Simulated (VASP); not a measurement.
A run of VASP 6.6.1 is set up as follows.

INCAR

```
PREC = Accurate
ENCUT = 600
EDIFF = 1E-6
ISMEAR = -1
SIGMA = 0.1
LREAL = False
LASPH = True
NELM = 200
ALGO = Normal
ISIF = 2
LWAVE = False
LCHARG = False
ISPIN = 2
MAGMOM = 3.5 0
LORBIT = 11
LMAXMIX = 4
GGA = PS
NBANDS = 18
GGA_COMPAT = False
```

File KPOINTS:

```
Automatic mesh
0
Gamma
  12 12 12
```

Contents of POSCAR:

```
FeO
1.0
    3.0481960000      0.0000000000      0.0000000000
    1.5240980000      2.6398151717      0.0000000000
    1.5240980000      0.8799383906      2.4888416120
Fe O
1 1
Direct
    0.0000000000      0.0000000000      0.0000000000
    0.5000000000      0.5000000000      0.5000000000
```

Potentials or basis: VASP PAW PBE potentials, release 64 (Fe, O).

Run with:

```console
$ cat potpaw_PBE.64/Fe/POTCAR potpaw_PBE.64/O/POTCAR > POTCAR
$ mpirun -np 1 vasp_std > vasp.out
```

Question: What does it give for the pressure?

Answer: -8.3 GPa.

Question: Predict the site moments.

Answer: Fe +3.61; O +0.30 μB.

Question: What does it give for the net moment?

Answer: 4.00 μB per cell.

Caveat: the cell stands under tension; the PAW data sets were made with another functional, which shifts forces and pressure a little; a cell with one magnetic atom can't hold antiferromagnetic order, which such compounds often take.

The PBEsol single point behind this (2 atoms in its input) needed 68 s of wall time on one MPI rank of Intel Xeon 8481C. The host was shared with other jobs, which can slow a run.
